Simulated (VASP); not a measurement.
# Ti (P6/mmm) in VASP: further runs

Runs on Ti. Level: PBEsol. Tasks: single point.

Program: VASP 6.6.1. These are calculated values, not measurements. Logs are shortened: lines on timing, memory, paths and dates and some standing lists are left out, and cuts for length are marked.

### Step 1. The cell of the first run

Symmetry: P6/mmm, No. 191, hexagonal system. The conventional cell has a = 4.650 Å, b = 4.650 Å, c = 2.731 Å, α = 90.00°, β = 90.00°, γ = 120.00°. Ti (site symmetry 6/mmm) has 14 Ti at 2.73 to 3.01 Å within 3.6 Å. Ti (site symmetry -6m2) has 11 Ti at 2.68 to 3.01 Å within 3.5 Å.

This isn't the form of Ti at room conditions, which is hcp.

### Step 2. Single point, PBEsol

Input file INCAR:

```
SYSTEM = Ti
  PREC = Accurate
  ENCUT = 550
  EDIFF = 1E-6
  ISMEAR = 0
  SIGMA = 0.15
  LREAL = .FALSE.
  LASPH = .TRUE.
  NELM = 300
  ALGO = All
  ISIF = 2
  LWAVE = .FALSE.
  LCHARG = .TRUE.
  GGA = PS
  LVHAR = .TRUE.
  NBANDS = 25
  GGA_COMPAT = .FALSE.
  ISEARCH = 1
  KPAR = 4
```

Input file KPOINTS:

```
regular mesh
0
G
  12 12 14
  0 0 0
```

Input file POSCAR:

```
Ti
1.0
    4.6504000000      0.0000000000      0.0000000000
   -2.3252000000      4.0273645378      0.0000000000
    0.0000000000      0.0000000000      2.7312000000
Ti
3
Direct
    0.0000000000      0.0000000000      0.0000000000
    0.3333333333      0.6666666667      0.5000000000
    0.6666666667      0.3333333333      0.5000000000
```

Potentials or basis: VASP PAW PBE potentials, release 64 (Ti_sv).

Started as:

```
> cat potpaw_PBE.64/Ti_sv/POTCAR > POTCAR
> mpirun -np 4 vasp_std > vasp.out
```

OUTCAR:

```text
SYSTEM = Ti
   PREC = Accurate
   ENCUT = 550
   EDIFF = 1E-6
   ISMEAR = 0
   LREAL = .FALSE.
   LASPH = .TRUE.
   NELM = 300
   ISIF = 2
   GGA = PS

 ion  position               nearest neighbor table
   1  0.000  0.000  0.000-
   2  0.333  0.667  0.500-   3 2.68   3 2.68   3 2.68
   3  0.667  0.333  0.500-   2 2.68   2 2.68   2 2.68

  LATTYP: Found a hexagonal cell.
 ALAT       =     4.6504000000
 C/A-ratio  =     0.5873043179

  Lattice vectors:

 A1 = (   4.6504000000,   0.0000000000,   0.0000000000)
 A2 = (  -2.3252000000,   4.0273645378,   0.0000000000)
 A3 = (   0.0000000000,   0.0000000000,   2.7312000000)

Analysis of symmetry for initial positions (statically):
=====================================================================
 Subroutine PRICEL returns:
 Original cell was already a primitive cell.

 Routine SETGRP: Setting up the symmetry group for a
 hexagonal supercell.

 Subroutine GETGRP returns: Found 24 space group operations
 (whereof 24 operations were pure point group operations)
 out of a pool of 24 trial point group operations.

The static configuration has the point symmetry D_6h.

Analysis of symmetry for dynamics (positions and initial velocities):
=====================================================================
 Subroutine PRICEL returns:
 Original cell was already a primitive cell.

 Routine SETGRP: Setting up the symmetry group for a
 hexagonal supercell.

 Subroutine GETGRP returns: Found 24 space group operations
 (whereof 24 operations were pure point group operations)
 out of a pool of 24 trial point group operations.

The dynamic configuration has the point symmetry D_6h.

 Subroutine INISYM returns: Found 24 space group operations
 (whereof 24 operations are pure point group operations),
 and found     1 'primitive' translations

----------------------------------------------------------------------------------------

                                     Primitive cell

  volume of cell :      51.1523

  direct lattice vectors                    reciprocal lattice vectors
     4.650400000  0.000000000  0.000000000     0.215035266  0.124150669  0.000000000
    -2.325200000  4.027364538  0.000000000     0.000000000  0.248301337  0.000000000
     0.000000000  0.000000000  2.731200000     0.000000000  0.000000000  0.366139426

  length of vectors
[... 74 lines left out ...]
 SYSTEM =  Ti
   PREC   = accura    normal or accurate (medium, high low for compatibility)
   ISTART =      0    job   : 0-new  1-cont  2-samecut
   ICHARG =      2    charge: 1-file 2-atom 10-const
   ISPIN  =      1    spin polarized calculation?
   LNONCOLLINEAR =      F non collinear calculations
   LSORBIT =      F    spin-orbit coupling
   LASPH  =      T    aspherical Exc in radial PAW
   ENCUT  =  550.0 eV  40.42 Ry    6.36 a.u.   8.89  8.89  5.22*2*pi/ulx,y,z
   NELM   =    300;   NELMIN=  2; NELMDL= -5     # of ELM steps
   EDIFF  = 0.1E-05   stopping-criterion for ELM
   LREAL  =      F    real-space projection
[... 7 lines left out ...]
   TEBEG  =    0.0;   TEEND  =   0.0 temperature during run
   PSTRESS=    0.0 pullay stress
   NELECT =      36.0000    total number of electrons
   NUPDOWN=      -1.0000    fix difference up-down
   EMIN   =  10.00;   EMAX   =-10.00  energy-range for DOS
   EFERMI =   0.00;   METHOD = LEGACY
   ISMEAR =     0;   SIGMA  =   0.15  broadening in eV -4-tet -1-fermi 0-gaus
   EFERMI_NEDOS =   21; number of points for ismear=-14 and -15
   IALGO  =     58    algorithm
   IMIX   =      4    mixing-type and parameters
     AMIX     =   0.40;   BMIX     =  1.00
     AMIX_MAG =   1.60;   BMIX_MAG =  1.00
  volume/ion in A,a.u.               =      17.05       115.06
  Fermi-wavevector in a.u.,A,eV,Ry     =   1.456199  2.751817 28.851368  2.120516
  Thomas-Fermi vector in A             =   2.573145
   LORBIT       =      0    0 simple, 1 ext, 2 COOP (PROOUT), +10 PAW based schemes
   GGA     = PS    functional components
   LHFCALC =     F    Hartree Fock is set to
   AEXX    =    0.0000 exact exchange contribution
   IVDW    =     0    specifies the selected vdW correction
   LEPSILON=     F    determine dielectric tensor
   LRPA    =     F    only Hartree local field effects (RPA)
 non-spin polarized calculation
 Gauss-broadening in eV      SIGMA  =   0.15
  energy-cutoff  :      550.00
  volume of cell :       51.15
 maximum number of plane-waves:      1518
 NGX is ok and might be reduce to    36

 number of electron      36.0000002 magnetization

 Free energy of the ion-electron system (eV)
  ---------------------------------------------------
  ext. energy  EPLUGINS =         0.00000000
  ---------------------------------------------------
  free energy    TOTEN  =       -24.99344169 eV

  energy without entropy =      -24.96048304  energy(sigma->0) =      -24.97696236

 E-fermi :   8.2022     XC(G=0): -11.7240

 val. band max:        8.2000703102   @ k =   0.3333   0.3333   0.0000
 cond. band min:       8.2123514419   @ k =   0.3333   0.3333   0.2857
 fundamental gap:      0.0122811316
 Fermi energy:         8.2022426800

 k-point     1 :       0.0000    0.0000    0.0000
  band No.  band energies     occupation
      1     -48.3343      2.00000
      2     -48.1034      2.00000
      3     -47.9652      2.00000
      4     -24.7493      2.00000
      5     -24.7493      2.00000
      6     -24.6410      2.00000
[... 661 lines left out ...]
     24      10.2868      0.00000
     25      11.1716      0.00000

 [... further k-points ...]

------------------------ aborting loop because EDIFF is reached ----------------------------------------

  FORCE on cell =-STRESS in cart. coord.  units (eV):
  Direction    XX          YY          ZZ          XY          YZ          ZX
  --------------------------------------------------------------------------------------
  -------------------------------------------------------------------------------------
  Total       -2.2518136     -2.2518136      0.9311985      0.0000000     -0.0000000      0.0000000
  in kB      -70.5307127    -70.5307127     29.1667524      0.0000000     -0.0000000      0.0000000
  external PRESSURE =     -37.2982244 kB  Pullay stress =       0.0000000 kB

 VOLUME and BASIS-vectors are now :
 -----------------------------------------------------------------------------
  energy-cutoff  :      550.00
  volume of cell :       51.15
      direct lattice vectors                 reciprocal lattice vectors
     4.650400000  0.000000000  0.000000000     0.215035266  0.124150669  0.000000000
    -2.325200000  4.027364538  0.000000000     0.000000000  0.248301337  0.000000000
     0.000000000  0.000000000  2.731200000     0.000000000  0.000000000  0.366139426

 POSITION                                       TOTAL-FORCE (eV/Angst)
 -----------------------------------------------------------------------------------
      0.00000      0.00000      0.00000        -0.000000      0.000000      0.000000
     -0.00000      2.68491      1.36560        -0.000000      0.000000     -0.000000
      2.32520      1.34245      1.36560         0.000000     -0.000000      0.000000
 -----------------------------------------------------------------------------------
    total drift:                                0.000000      0.000000     -0.000000

  FREE ENERGIE OF THE ION-ELECTRON SYSTEM (eV)
  ---------------------------------------------------
  free  energy   TOTEN  =       -24.9934416885 eV

  energy  without entropy=      -24.9604838584  energy(sigma->0) =      -24.97696277
```

It took 59 s on 4 MPI ranks of Intel Xeon Platinum 8488C (Sapphire Rapids), shared host; peak memory 0.45 GiB.

What came out:

```yaml
Free_energy: -24.9934 eV
Pressure: -3.7 GPa
Band_gap_on_the_k_mesh: zero (bands 18 and 19 overlap by 0.31 eV)
```

Caveat: the stress differs along the axes, from -7 to 3 GPa; the PAW data sets were made with another functional, which shifts forces and pressure a little.

### Step 3. Single point, PBEsol

This run uses another cell than the first one, of 15.61 Å³/atom.

Input file INCAR:

```
  PREC = Accurate
  ENCUT = 550
  EDIFF = 1E-6
  ISMEAR = 0
  SIGMA = 0.15
  LREAL = False
  LASPH = True
  NELM = 300
  ALGO = All
  ISIF = 2
  LWAVE = False
  LCHARG = False
  GGA = PS
  NBANDS = 25
  GGA_COMPAT = False
  ISEARCH = 1
  KPAR = 4
```

Input file KPOINTS:

```
Automatic mesh
0
Gamma
  12 12 14
```

Input file POSCAR:

```
Ti
1.0
    4.6233000000      0.0000000000      0.0000000000
   -2.3116500000      4.0038952493      0.0000000000
    0.0000000000      0.0000000000      2.5297000000
Ti
3
Direct
    0.0000000000      0.0000000000      0.0000000000
    0.3333333333      0.6666666667      0.5000000000
    0.6666666667      0.3333333333      0.5000000000
```

Potentials or basis: VASP PAW PBE potentials, release 64 (Ti_sv).

Started as:

```
> cat potpaw_PBE.64/Ti_sv/POTCAR > POTCAR
> mpirun -np 4 vasp_std > vasp.out
```

It took 81 s on 4 MPI ranks of Intel Xeon Platinum 8259CL at 2.50GHz (Skylake/Cascade Lake), shared host; peak memory 0.42 GiB.

The run converged. Its results:

```
Free energy            : -24.7463 eV
Pressure               : 7.5 GPa
Band gap on the k mesh : zero (bands 18 and 19 overlap by 0.79 eV)
```

Stress tensor (GPa, compression positive):
```
 3.44  0.00  0.00
 0.00  3.44  0.00
 0.00  0.00 15.67
```

Levels at points of the mesh, in eV from the Fermi level:
```
           k point  band 16  band 17  band 18  band 19  band 20  band 21
(0.00, 0.00, 0.00)    -0.81    -0.76    -0.76    -0.60     0.03     1.33
(0.50, 0.00, 0.00)    -0.78    -0.69    -0.47    -0.15    -0.03     0.93
(0.00, 0.00, 0.50)    -1.71    -1.44    -0.82     0.67     0.67     1.69
(0.50, 0.00, 0.50)    -1.29    -0.58    -0.01     0.31     1.33     1.40
```

Caveat: the stress differs along the axes, from 3 to 16 GPa; the PAW data sets were made with another functional, which shifts forces and pressure a little.
